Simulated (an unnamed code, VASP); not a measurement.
# BeC2 in VASP and in the unnamed code

```
Be C
1.0
     1.24317    0.71774    3.58737
    -1.24317    0.71774    3.58737
     0.00000   -1.43549    3.58737
Be C
1 2
Direct
  0.00000 0.00000 0.00000
  0.80871 0.80871 0.80871
  0.19129 0.19129 0.19129
```

Alike in both runs: functional PBE; k mesh 21 × 21 × 21; occupations gaussian, width 0.1 eV; no spin polarisation.

The unnamed code relaxed the structure, and its values are those at the end. VASP's run is a single point on that final structure, the one shown.

|  | VASP | unnamed code |
| --- | --- | --- |
| version | VASP 6.6.1 | unnamed code |
| potentials or method | VASP PAW PBE potentials, release 64 (Be, C), cutoff 520 eV | scalar-relativistic, plane waves, PAW |
| valence electrons in the cell | 10 | 10 |

|  | VASP | unnamed code | unnamed code less VASP |
| --- | --- | --- | --- |
| gap on the k mesh at the Fermi level (eV) | none | none | - |
| pressure (GPa) | 0.5 | 0.0 | -0.48 |
| rms of the force components (eV/Å) | 0.008 | 0.001 | -0.0077 |

A gap of «none» marks a metal or a gap that the smearing closes.

Cost of the runs:

- unnamed code: 29 s of wall time on 1 thread (processor not recorded), started by `dft run input.yaml --threads 1 --pin off --max-ram 1331MiB --backend cpu --events-out ev --progress --plain --runs-dir out`.

Each time is that of a single run on a shared host, so it is rough. The unnamed code's time covers its whole relaxation, of 5 steps. The unnamed code was a development build.
